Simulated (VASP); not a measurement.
Here is a VASP 6.6.1 calculation.

File INCAR:

```
SYSTEM = AlFe3
  PREC = Accurate
  ENCUT = 600
  EDIFF = 1E-6
  ISMEAR = -1
  SIGMA = 0.15
  LREAL = .FALSE.
  LASPH = .TRUE.
  NELM = 200
  ALGO = Normal
  ISIF = 2
  LWAVE = .FALSE.
  LCHARG = .FALSE.
  ISPIN = 2
  MAGMOM = 0.35 3.97 4.02 4.02
  LORBIT = 11
  NUPDOWN = 12.6
  LMAXMIX = 4
  GGA = PS
  IVDW = 13
  NBANDS = 26
  GGA_COMPAT = .FALSE.
```

File KPOINTS:

```
Automatic mesh
0
G
  5 5 5
  0 0 0
```

POSCAR

```
AlFe3
1.0
    0.0000000000      2.8871400000      2.8871400000
    2.8871400000      0.0000000000      2.8871400000
    2.8871400000      2.8871400000      0.0000000000
Al Fe
1 3
Direct
    0.0000000000      0.0000000000      0.0000000000
    0.5000000000      0.5000000000      0.5000000000
    0.2500000000      0.2500000000      0.2500000000
    0.7500000000      0.7500000000      0.7500000000
```

Potentials or basis: VASP PAW PBE potentials, release 64 (Al, Fe).

Run with:

```sh
$ cat potpaw_PBE.64/Al/POTCAR potpaw_PBE.64/Fe/POTCAR > POTCAR
$ mpirun -np 1 vasp_std > vasp.out
```

Problem. What does it give for the dispersion energy per atom?

Solution. -0.210 eV.

Problem. Estimate the pressure.

Solution. 45.3 GPa.

Caveat: the k points lie up to 0.38 Å⁻¹ apart; the PAW data sets were made with another functional, which shifts forces and pressure a little; the total moment is fixed, so each spin has its own Fermi level and the state may be an excited one.

Cost: the PBEsol+D4 single point behind this (4 atoms in its input) took 46 s of wall time on one MPI rank of Intel Xeon (Emerald Rapids). The host was shared, so the time is rough.
